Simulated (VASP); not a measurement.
Crystal: Mn.

```
CELL_PARAMETERS angstrom
-1.43214 1.43214 1.43214
1.43214 -1.43214 1.43214
1.43214 1.43214 -1.43214
ATOMIC_POSITIONS crystal
Mn 0.00000 0.00000 0.00000
```

This isn't the form of Mn at room conditions, which is a 58-atom cubic cell.

- Program: VASP 6.6.1
- Task: relaxation of cell and atoms
- Functional: r2SCAN
- Potentials or basis: VASP PAW PBE potentials, release 64 (Mn_pv)
- Cutoff: 600 eV
- k mesh: 15 × 15 × 15
- Occupations: fermi-dirac, width 0.1 eV
- Spin: no spin polarisation

At the start: pressure -26.1 GPa; volume 11.75 Å³/atom.

Q: Where does the relaxation end?

A: Over 7 steps the energy falls by 111.2 meV/atom and the volume is 10.52 Å³/atom (-10.5 %); space group Im-3m (No. 229, to 0.1 Å) before and after.

The path:
```csv
step,energy change (eV),largest force (eV/Å),pressure (GPa),volume (Å³)
1,0.0000,0.0000,-26.09,11.75
2,0.2637,0.0000,81.44,8.79
3,-0.1109,0.0000,-1.87,10.58
4,-0.1112,0.0000,-0.42,10.53
5,-0.1112,0.0000,0.26,10.51
6,-0.1112,0.0000,-0.42,10.53
7,-0.1112,0.0000,-0.09,10.52
```

Final structure:
```
CELL_PARAMETERS angstrom
-1.38034 1.38034 1.38034
1.38034 -1.38034 1.38034
1.38034 1.38034 -1.38034
ATOMIC_POSITIONS crystal
Mn 0.00000 0.00000 0.00000
```

Caveat: the PAW data sets were made with another functional, which shifts forces and pressure a little; the run has no spin polarisation.

Run time: the r2SCAN cell relaxation behind this took 7.2 min of wall time on one MPI rank of Intel Xeon 8259CL. Launch command: `mpirun -np 1 vasp_std > vasp.out`. The host was shared with other jobs.
